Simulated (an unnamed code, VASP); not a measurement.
## SiW3 in VASP and in the unnamed code

```
CELL_PARAMETERS angstrom
-2.60377 2.60377 2.60377
2.60377 -2.60377 2.60377
2.60377 2.60377 -2.60377
ATOMIC_POSITIONS crystal
Si 0.00960 0.00960 0.00000
W 0.50000 0.50000 0.00000
W 0.50000 0.00000 0.50000
W 0.00000 0.50000 0.50000
```

Change from the starting cell: all Si atoms moved -0.050 Å, as atom 1 towards its neighbour atom 2 (W) at 2.604 Å.

Alike in both runs: task single point; functional PBE; k mesh 14 × 14 × 14; occupations gaussian, width 0.15 eV; no spin polarisation.

|  | VASP | unnamed code |
| --- | --- | --- |
| version | VASP 6.6.1 | unnamed code |
| potentials or method | VASP PAW PBE potentials, release 64 (Si, W_sv) | scalar-relativistic, plane waves, PAW |
| plane-wave cutoff (eV) | 520 | 420 |
| valence electrons in the cell | 46 | 46 |

VASP gave:

* gap on the k mesh at the Fermi level (eV): none
* pressure (GPa): 0.4
* traceless stress, the component that is largest in VASP (GPa): 0.19
* rms of the force components (eV/Å): 0.141

Problem. Estimate the unnamed code's values.

Solution. gap on the k mesh at the Fermi level (eV): none; pressure (GPa): 0.1; traceless stress, the component that is largest in VASP (GPa): 0.19; rms of the force components (eV/Å): 0.141.

Atom by atom the forces differ by 0.000 eV/Å (rms over components). A gap of «none» marks a metal or a gap that the smearing closes. With one functional, cell and mesh, what is left measures potentials, basis and numerics.

Neither program's run includes spin-orbit coupling.

Time and hardware:

- unnamed code: 41 s of wall time on 1 thread of an Intel Xeon Platinum 8259CL (Skylake/Cascade Lake), started by `dft run input.yaml --threads 1 --pin off --max-ram 2560MiB --backend cpu --events-out ev --progress --plain --runs-dir out`.

Each run was timed once on a shared host, so it is rough. A run may also have computed things that aren't shown. The unnamed code was a development build. These times show the scale of the cost.
